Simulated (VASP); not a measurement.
# NaH3 (C2/m) in VASP: further runs

The runs below take NaH3 through single point, with PBE, PBE+D4.

Program: VASP 6.6.1. These are calculated values, not measurements. Logs are shortened: lines on timing, memory, paths and dates and some standing lists are left out, and cuts for length are marked.

### Step 1. The cell of the first run

It takes space group C2/m (No. 12, monoclinic). Conventional cell: a = 4.580 Å, b = 4.577 Å, c = 5.971 Å, α = 90.00°, β = 109.12°, γ = 90.00°. Within 3.0 Å of Na (site symmetry 2/m) lie 6 H at 2.29 to 2.85 Å. H (site symmetry 2/m) has 4 Na at 2.29 Å and 2 H at 2.76 Å within 3.0 Å. Within 1.0 Å of H (site symmetry m) lie 1 H at 0.76 Å.

### Step 2. Single point, PBE

File INCAR:

```
SYSTEM = NaH3
  ALGO = Normal
  EDIFF = 1E-6
  ENCUT = 500
  GGA = PE
  GGA_COMPAT = .FALSE.
  ISIF = 2
  ISMEAR = 0
  LASPH = .TRUE.
  LCHARG = .TRUE.
  LELF = .TRUE.
  LREAL = .FALSE.
  LVHAR = .TRUE.
  LWAVE = .FALSE.
  NBANDS = 13
  NELM = 120
  PREC = Accurate
  SIGMA = 0.1
```

File KPOINTS:

```
k-points
0
G
  6 6 4
  0 0 0
```

File POSCAR:

```
NaH3
1.0
    2.2898371109     -2.2883353984      0.0000000000
    2.2898371109      2.2883353984      0.0000000000
   -1.9554596426      0.0000000000      5.6421841552
Na H
1 3
Direct
    0.0000000000      0.0000000000      0.0000000000
    0.5000000000      0.5000000000      0.0000000000
    0.9206972723      0.9206972723      0.4534842279
    0.0793027277      0.0793027277      0.5465157721
```

Potentials or basis: VASP PAW PBE potentials, release 64 (Na_pv, H).

On the command line:

```sh
$ cat potpaw_PBE.64/Na_pv/POTCAR potpaw_PBE.64/H/POTCAR > POTCAR
$ mpirun -np 1 vasp_std > vasp.out
```

OUTCAR:

```text
SYSTEM = NaH3
   EDIFF = 1E-6
   ENCUT = 500
   GGA = PE
   ISIF = 2
   ISMEAR = 0
   LASPH = .TRUE.
   LREAL = .FALSE.
   NELM = 120
   PREC = Accurate

 ion  position               nearest neighbor table
   1  0.000  0.000  0.000-
   2  0.500  0.500  0.000-
   3  0.921  0.921  0.453-   4 0.76
   4  0.079  0.079  0.547-   3 0.76

  LATTYP: Found a base centered monoclinic cell.
 ALAT       =     4.5796742218
 B/A-ratio  =     0.9993441837
 C/A-ratio  =     1.3039000367
 COS(beta)  =    -0.3274688348

  Lattice vectors:

 A1 = (   2.2898371109,  -2.2883353984,   0.0000000000)
 A2 = (   2.2898371109,   2.2883353984,   0.0000000000)
 A3 = (  -1.9554596426,   0.0000000000,   5.6421841552)

Analysis of symmetry for initial positions (statically):
=====================================================================
 Subroutine PRICEL returns:
 Original cell was already a primitive cell.

 Routine SETGRP: Setting up the symmetry group for a
 base centered monoclinic supercell.

 Subroutine GETGRP returns: Found  4 space group operations
 (whereof  4 operations were pure point group operations)
 out of a pool of  4 trial point group operations.

The static configuration has the point symmetry C_2h.

Analysis of symmetry for dynamics (positions and initial velocities):
=====================================================================
 Subroutine PRICEL returns:
 Original cell was already a primitive cell.

 Routine SETGRP: Setting up the symmetry group for a
 base centered monoclinic supercell.

 Subroutine GETGRP returns: Found  4 space group operations
 (whereof  4 operations were pure point group operations)
 out of a pool of  4 trial point group operations.

The dynamic configuration has the point symmetry C_2h.

 Subroutine INISYM returns: Found  4 space group operations
 (whereof  4 operations are pure point group operations),
 and found     1 'primitive' translations

----------------------------------------------------------------------------------------

                                     Primitive cell

  volume of cell :      59.1291

  direct lattice vectors                    reciprocal lattice vectors
     2.289837111 -2.288335398  0.000000000     0.218356143 -0.218499439  0.075677542
     2.289837111  2.288335398  0.000000000     0.218356143  0.218499439  0.075677542
    -1.955459643  0.000000000  5.642184155     0.000000000  0.000000000  0.177236328

  length of vectors
     3.237257001  3.237257001  5.971437386     0.318038520  0.318038520  0.177236328

  position of ions in fractional coordinates (direct lattice)
     0.000000000  0.000000000  0.000000000
     0.500000000  0.500000000  0.000000000
     0.920697272  0.920697272  0.453484228
     0.079302728  0.079302728  0.546515772

  ion indices of the primitive-cell ions
   primitive index   ion index
                 1           1
                 2           2
                 3           3
                 4           4

----------------------------------------------------------------------------------------

 KPOINTS: k-points

Automatic generation of k-mesh.
 Grid dimensions read from file:
 generate k-points for:    6    6    4

 Generating k-lattice:

  Cartesian coordinates                     Fractional coordinates (reciprocal lattice)
     0.036392691 -0.036416573  0.012612924     0.166666667  0.000000000  0.000000000
     0.036392691  0.036416573  0.012612924     0.000000000  0.166666667  0.000000000
     0.000000000  0.000000000  0.044309082     0.000000000  0.000000000  0.250000000

  Length of vectors
     0.053006420  0.053006420  0.044309082

  Shift w.r.t. Gamma in fractional coordinates (k-lattice)
     0.000000000  0.000000000  0.000000000

 Subroutine IBZKPT returns following result:
 ===========================================

 Found     47 irreducible k-points:

 Following reciprocal coordinates:
            Coordinates               Weight
  0.000000  0.000000  0.000000      1.000000
  0.166667  0.000000  0.000000      4.000000
  0.333333  0.000000  0.000000      4.000000
  0.500000  0.000000  0.000000      2.000000
  0.166667  0.166667  0.000000      2.000000
  0.333333  0.166667  0.000000      4.000000
[... 16 lines left out ...]
 -0.333333  0.166667  0.250000      4.000000
 -0.166667  0.166667  0.250000      4.000000
 [... further k-points ...]
   k-points           NKPTS =     47   k-points in BZ     NKDIM =     47   number of bands    NBANDS=     13
   number of dos      NEDOS =    301   number of ions     NIONS =      4
   total plane-waves  NPLWV =  27648
   dimension x,y,z NGX =    24 NGY =   24 NGZ =   48
   dimension x,y,z NGXF=    48 NGYF=   48 NGZF=   96
   ions per type =               1   3
   NGX,Y,Z   is equivalent  to a cutoff of  12.32, 12.32, 13.36 a.u.
   NGXF,Y,Z  is equivalent  to a cutoff of  24.65, 24.65, 26.73 a.u.
 SYSTEM =  NaH3
   PREC   = accura    normal or accurate (medium, high low for compatibility)
   ISTART =      0    job   : 0-new  1-cont  2-samecut
   ICHARG =      2    charge: 1-file 2-atom 10-const
   ISPIN  =      1    spin polarized calculation?
   LNONCOLLINEAR =      F non collinear calculations
   LSORBIT =      F    spin-orbit coupling
   LASPH  =      T    aspherical Exc in radial PAW
   ENCUT  =  500.0 eV  36.75 Ry    6.06 a.u.   5.90  5.90 10.89*2*pi/ulx,y,z
   NELM   =    120;   NELMIN=  2; NELMDL= -5     # of ELM steps
   EDIFF  = 0.1E-05   stopping-criterion for ELM
   LREAL  =      F    real-space projection
   EDIFFG = 0.1E-04   stopping-criterion for IOM
   NSW    =      0    number of steps for IOM
   IBRION =     -1    ionic relax: 0-MD 1-quasi-New 2-CG
   NFREE  =      0    steps in history (QN), initial steepest desc. (CG)
   ISIF   =      2    stress and relaxation
   ISYM   =      2    0-nonsym 1-usesym 2-fastsym
   POTIM  = 0.5000    time-step for ionic-motion
   TEBEG  =    0.0;   TEEND  =   0.0 temperature during run
   PSTRESS=    0.0 pullay stress
   NELECT =      10.0000    total number of electrons
   NUPDOWN=      -1.0000    fix difference up-down
   EMIN   =  10.00;   EMAX   =-10.00  energy-range for DOS
   EFERMI =   0.00;   METHOD = LEGACY
   ISMEAR =     0;   SIGMA  =   0.10  broadening in eV -4-tet -1-fermi 0-gaus
   EFERMI_NEDOS =   21; number of points for ismear=-14 and -15
   IALGO  =     38    algorithm
   IMIX   =      4    mixing-type and parameters
     AMIX     =   0.40;   BMIX     =  1.00
     AMIX_MAG =   1.60;   BMIX_MAG =  1.00
  volume/ion in A,a.u.               =      14.78        99.76
  Fermi-wavevector in a.u.,A,eV,Ry     =   0.905332  1.710829 11.151678  0.819625
  Thomas-Fermi vector in A             =   2.028886
   LORBIT       =      0    0 simple, 1 ext, 2 COOP (PROOUT), +10 PAW based schemes
   GGA     = PE    functional components
   LHFCALC =     F    Hartree Fock is set to
   AEXX    =    0.0000 exact exchange contribution
   IVDW    =     0    specifies the selected vdW correction
   LEPSILON=     F    determine dielectric tensor
   LRPA    =     F    only Hartree local field effects (RPA)
 non-spin polarized calculation
 Gauss-broadening in eV      SIGMA  =   0.10
  energy-cutoff  :      500.00
  volume of cell :       59.13
 maximum number of plane-waves:      1520
   NGX = 11   NGY = 11   NGZ = 21

 number of electron      10.0000007 magnetization

 Free energy of the ion-electron system (eV)
  ---------------------------------------------------
  ext. energy  EPLUGINS =         0.00000000
  ---------------------------------------------------
  free energy    TOTEN  =       -11.64472526 eV

  energy without entropy =      -11.64472526  energy(sigma->0) =      -11.64472526

 E-fermi :  -1.3451     XC(G=0):  -6.1908

 val. band max:       -1.8111843964   @ k =   0.5000   0.5000   0.0000
 cond. band min:       1.1532645062   @ k =   0.0000   0.0000   0.0000
 fundamental gap:      2.9644489027
 Fermi energy:        -1.3450535196

 k-point     1 :       0.0000    0.0000    0.0000
  band No.  band energies     occupation
      1     -24.7404      2.00000
      2     -24.5839      2.00000
      3     -24.5831      2.00000
      4      -8.9262      2.00000
      5      -4.1799      2.00000
      6       1.1533      0.00000
      7       5.3014      0.00000
      8       8.5019      0.00000
      9       9.4831      0.00000
     10      10.3459      0.00000
     11      11.2151      0.00000
     12      11.3352      0.00000
     13      11.7561      0.00000

 k-point     2 :       0.1667    0.0000    0.0000
  band No.  band energies     occupation
      1     -24.7383      2.00000
      2     -24.6042      2.00000
      3     -24.5817      2.00000
      4      -8.7715      2.00000
      5      -3.9419      2.00000
      6       1.6040      0.00000
      7       4.5652      0.00000
      8       6.2720      0.00000
      9       9.2286      0.00000
     10       9.7972      0.00000
     11      10.4561      0.00000
     12      11.8472      0.00000
     13      12.4063      0.00000

 k-point     3 :       0.3333    0.0000    0.0000
  band No.  band energies     occupation
      1     -24.7340      2.00000
      2     -24.6453      2.00000
      3     -24.5779      2.00000
      4      -8.4350      2.00000
      5      -3.3455      2.00000
      6       2.8781      0.00000
      7       3.1869      0.00000
      8       3.6147      0.00000
      9       7.6482      0.00000
     10       9.9818      0.00000
     11      11.0759      0.00000
     12      11.9490      0.00000
     13      12.6469      0.00000

 k-point     4 :       0.5000    0.0000    0.0000
  band No.  band energies     occupation
      1     -24.7319      2.00000
      2     -24.6657      2.00000
      3     -24.5761      2.00000
      4      -8.2500      2.00000
      5      -2.9409      2.00000
      6       2.4401      0.00000
      7       2.5237      0.00000
      8       4.5855      0.00000
      9       5.6134      0.00000
     10      10.7135      0.00000
     11      10.8023      0.00000
     12      12.3889      0.00000
     13      12.9094      0.00000

 k-point     5 :       0.1667    0.1667    0.0000
  band No.  band energies     occupation
      1     -24.7362      2.00000
      2     -24.6039      2.00000
      3     -24.5998      2.00000
      4      -8.6165      2.00000
      5      -3.7602      2.00000
      6       2.2205      0.00000
      7       4.1272      0.00000
      8       6.2746      0.00000
      9       6.9087      0.00000
     10       8.9048      0.00000
     11      10.2003      0.00000
     12      12.2123      0.00000
     13      14.0288      0.00000
[... 257 lines left out ...]
 k-point    22 :       0.5000    0.1667    0.2500
  band No.  band energies     occupation
      1     -24.7300      2.00000
      2     -24.6619      2.00000
      3     -24.5948      2.00000
      4      -8.1387      2.00000
      5      -2.5811      2.00000
      6       1.8298      0.00000
      7       2.5636      0.00000
      8       5.6635      0.00000
      9       7.1756      0.00000
     10       8.2970      0.00000
     11       9.3657      0.00000
     12      10.2176      0.00000
     13      12.0863      0.00000

 k-point    23 :      -0.3333    0.1667    0.2500
  band No.  band energies     occupation
      1     -24.7321      2.00000
      2     -24.6420      2.00000
      3     -24.5972      2.00000
      4      -8.3137      2.00000
      5      -3.0240      2.00000
      6       2.3880      0.00000
      7       2.9038      0.00000
      8       5.5170      0.00000
      9       7.0557      0.00000
     10       7.6601      0.00000
     11      10.5669      0.00000
     12      11.3535      0.00000
     13      12.1825      0.00000

 k-point    24 :      -0.1667    0.1667    0.2500
  band No.  band energies     occupation
      1     -24.7363      2.00000
      2     -24.6031      2.00000
      3     -24.6007      2.00000
      4      -8.6059      2.00000
      5      -3.8128      2.00000
      6       2.3436      0.00000
      7       4.2165      0.00000
      8       6.0335      0.00000
      9       7.6038      0.00000
     10       8.0777      0.00000
     11      10.1762      0.00000
     12      12.8305      0.00000
     13      12.9903      0.00000

 [... further k-points ...]

------------------------ aborting loop because EDIFF is reached ----------------------------------------

  FORCE on cell =-STRESS in cart. coord.  units (eV):
  Direction    XX          YY          ZZ          XY          YZ          ZX
  --------------------------------------------------------------------------------------
  -------------------------------------------------------------------------------------
  Total       -0.0548811     -0.0445159     -0.0373564      0.0000000      0.0000000     -0.0078463
  in kB       -1.4870717     -1.2062145     -1.0122177      0.0000000      0.0000000     -0.2126048
  external PRESSURE =      -1.2351680 kB  Pullay stress =       0.0000000 kB

 VOLUME and BASIS-vectors are now :
 -----------------------------------------------------------------------------
  energy-cutoff  :      500.00
  volume of cell :       59.13
      direct lattice vectors                 reciprocal lattice vectors
     2.289837111 -2.288335398  0.000000000     0.218356143 -0.218499439  0.075677542
     2.289837111  2.288335398  0.000000000     0.218356143  0.218499439  0.075677542
    -1.955459643  0.000000000  5.642184155     0.000000000  0.000000000  0.177236328

 POSITION                                       TOTAL-FORCE (eV/Angst)
 -----------------------------------------------------------------------------------
      0.00000      0.00000      0.00000        -0.000000      0.000000      0.000000
      2.28984      0.00000      0.00000        -0.000000      0.000000      0.000000
      3.32972      0.00000      2.55864         0.005422      0.000000      0.006706
     -0.70551      0.00000      3.08354        -0.005422      0.000000     -0.006706
 -----------------------------------------------------------------------------------
    total drift:                               -0.000000     -0.000000     -0.000000

  FREE ENERGIE OF THE ION-ELECTRON SYSTEM (eV)
  ---------------------------------------------------
  free  energy   TOTEN  =       -11.6447252622 eV

  energy  without entropy=      -11.6447252622  energy(sigma->0) =      -11.64472526
```

Wall time 26 s (1 thread of Intel Xeon 8481C, shared host); peak memory 0.17 GiB.

What came out:

```
Free energy            : -11.6447 eV
Pressure               : -0.1 GPa
Largest force          : 0.009 eV/Å
Band gap on the k mesh : 2.96 eV (least direct gap 3.99 eV)
```

Forces on the atoms (eV/Å):
```
Na   0.000  0.000  0.000
H    0.000  0.000  0.000
H    0.005  0.000  0.007
H   -0.005  0.000 -0.007
```

[end of part 1 of 2]
